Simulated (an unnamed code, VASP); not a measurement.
**SrCl2: VASP beside the unnamed code**

The input POSCAR:

```
SrCl2
1.0
    2.0857437679      1.2042047259      6.1350482845
   -2.0857437679      1.2042047259      6.1350482845
    0.0000000000     -2.4084094518      6.1350482845
Sr Cl
1 2
Direct
    0.0002014275      0.0002014275      0.0002014275
    0.4227725673      0.4227725673      0.4227725673
    0.2436926719      0.2436926719      0.2436926719
```

INCAR.step1

```
SYSTEM = SrCl2
ALGO = Normal ; EDIFF = 1E-5
ENCUT = 400 ; GGA = PE
GGA_COMPAT = .FALSE. ; ISIF = 2
ISMEAR = 0 ; LASPH = .TRUE.
LREAL = .FALSE. ; LWAVE = .TRUE.
NBANDS = 19 ; NELM = 120
PREC = Accurate ; SIGMA = 0.01
```

File INCAR.step2:

```
SYSTEM = SrCl2
ALGO = Normal ; EDIFF = 1E-6
ENCUT = 400 ; GGA = PE
GGA_COMPAT = .FALSE. ; HFSCREEN = 0.2079
ISIF = 2 ; ISMEAR = 0
ISTART = 1 ; LASPH = .TRUE.
LCHARG = .TRUE. ; LELF = .TRUE.
LHFCALC = .TRUE. ; LREAL = .FALSE.
LVHAR = .TRUE. ; LWAVE = .FALSE.
NBANDS = 19 ; NELM = 120
PREC = Accurate ; PRECFOCK = Normal
SIGMA = 0.01
```

KPOINTS

```
k-points
0
G
  4 4 4
  0 0 0
```

Input for the unnamed code:

```yaml
crystal:
  lattice:
    - [2.0857437679, 1.2042047259, 6.1350482845]
    - [-2.0857437679, 1.2042047259, 6.1350482845]
    - [0.0, -2.4084094518, 6.1350482845]
  atoms:
    - { symbol: Sr, position: [0.0002014275, 0.0002014275, 0.0002014275] }
    - { symbol: Cl, position: [0.4227725673, 0.4227725673, 0.4227725673] }
    - { symbol: Cl, position: [0.2436926719, 0.2436926719, 0.2436926719] }
kpoints:
  mp_grid: { grid: [4, 4, 4] }
hamiltonian:
  xc: hse06
  pseudopotentials: { kind: nc }
scf:
  occupations: { method: fixed }
  n_extra_bands: 4
output:
  forces: true
  stress: true
  eigenvalues: true
```

Alike in both runs: task single point; functional HSE06; k mesh 4 × 4 × 4; no spin polarisation.

|  | VASP | unnamed code |
| --- | --- | --- |
| version | VASP 6.6.1 | unnamed code |
| potentials or method | VASP PAW PBE potentials, release 64 (Sr_sv, Cl) | plane waves |
| plane-wave cutoff (eV) | 400 | 925 |
| occupations | gaussian, width 0.01 eV | fixed |
| valence electrons in the cell | 24 | 24 |

```csv
,VASP,unnamed code,unnamed code less VASP
gap on the k mesh at the Fermi level (eV),5.58,5.61,+0.030
pressure (GPa),0.8,0.9,+0.07
"traceless stress, the component that is largest in VASP (GPa)",-0.21,-0.20,+0.010
rms of the force components (eV/Å),0.040,0.043,+0.0031
```

Atom by atom the forces differ by 0.003 eV/Å (rms over components). The unnamed code's warnings: stress exchange threshold loose, stress scf threshold loose.

The k mesh is coarse, so the values compare programs but aren't converged.

How long it took:

|  | VASP | unnamed code |
| --- | --- | --- |
| wall time | not given | 119 s |
| run on | 1 core | 4 threads |
| processor | Intel Xeon Platinum 8259CL (Skylake/Cascade Lake) | Arm Neoverse N1 |
| launch command | `mpirun -np 1 vasp_std > vasp.out` | `dft run input.yaml --threads 4 --pin off --max-ram 3686MiB --backend cpu --events-out ev --progress --plain --runs-dir out` |

Each time is that of a single run on a host shared with other jobs, which can slow it. A time includes anything else that the run computed. The unnamed code was a development build.
